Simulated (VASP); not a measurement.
LiH:

```
Li H
1.0
     0.00000    2.05024    2.05024
     2.05024    0.00000    2.05024
     2.05024    2.05024    0.00000
Li H
1 1
Direct
  0.00000 0.00000 0.00000
  0.50000 0.50000 0.50000
```

```yaml
Program: VASP 6.6.1
Task: relaxation of cell and atoms
Functional: PBE
Potentials_or_basis: VASP PAW PBE potentials, release 64 (Li_sv, H)
Cutoff: 1050 eV
k_mesh: 12 × 12 × 12
Occupations: gaussian, width 0.03 eV
Spin: no spin polarisation
```

At the start: pressure -2.3 GPa; volume 8.62 Å³/atom.

Where does the relaxation end?

Over 6 steps the energy falls by 4.5 meV/atom and the volume is 8.02 Å³/atom (-7.0 %); space group Fm-3m (No. 225, to 0.1 Å) before and after.

Step by step:
```
step  energy change (eV)  largest force (eV/Å)  pressure (GPa)  volume (Å³)
   1              0.0000                0.0000           -2.33        17.24
   2             -0.0040                0.0000           -1.80        16.93
   3             -0.0091                0.0000           -0.23        16.14
   4             -0.0092                0.0000            0.01        16.03
   5             -0.0090                0.0000            0.02        16.03
   6             -0.0090                0.0000            0.02        16.03
```

Final structure:
```xyz
2
Lattice="0.0000 2.0013 2.0013 2.0013 0.0000 2.0013 2.0013 2.0013 0.0000" Properties=species:S:1:pos:R:3 pbc="T T T"
Li    0.0000    0.0000    0.0000
H     2.0013    2.0013    2.0013
```

Where two steps share one volume, the run began anew on that cell with a basis built for it.

The PBE cell relaxation behind this (2 atoms in its input) needed 47 s of wall time on one MPI rank of Intel Xeon 6975P-C (Granite Rapids). Command: `mpirun -np 1 vasp_std > vasp.out`. The host was shared with other jobs, which can slow a run.
